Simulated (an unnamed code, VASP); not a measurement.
**Two plane-wave programs on Li2S**

```xyz
3
Lattice="0.0000 2.9198 2.9198 2.9198 0.0000 2.9198 2.9198 2.9198 0.0000" Properties=species:S:1:pos:R:3 pbc="T T T"
Li    1.4599    1.4599    1.4599
Li    4.3798    4.3798    4.3798
S     0.0000    0.0000    0.0000
```

Change from the starting cell: hydrostatic strain +2.6%.

Alike in both runs: task single point; functional r2SCAN; k mesh 8 × 8 × 8; no spin polarisation.

|  | VASP | unnamed code |
| --- | --- | --- |
| version | VASP 6.6.1 | unnamed code |
| potentials or method | VASP PAW PBE potentials, release 64 (Li_sv, S) | plane waves, PAW |
| plane-wave cutoff (eV) | 830 | 500 |
| occupations | gaussian, width 0.01 eV | fixed |
| valence electrons in the cell | 12 | 12 |

```tsv
	VASP	unnamed code	unnamed code less VASP
gap on the k mesh at the Fermi level (eV)	3.89	3.91	+0.019
pressure (GPa)	-3.1	-2.8	+0.24
```

VASP's potentials were made for PBE, not for r2SCAN.

Run times:

|  | VASP | unnamed code |
| --- | --- | --- |
| wall time | not given | 1.9 s |
| run on | 1 core | 4 threads |
| processor | Intel Xeon Platinum 8488C (Sapphire Rapids) | Arm Neoverse N1 |
| launch command | `mpirun -np 1 vasp_std > vasp.out` | `dft run input.yaml --threads 4 --pin off --max-ram 3686MiB --backend cpu --events-out ev --progress --plain --runs-dir out` |

Each run was timed once on a host shared with other jobs, which can slow it. A time includes anything else that the run computed. The unnamed code was a development build.
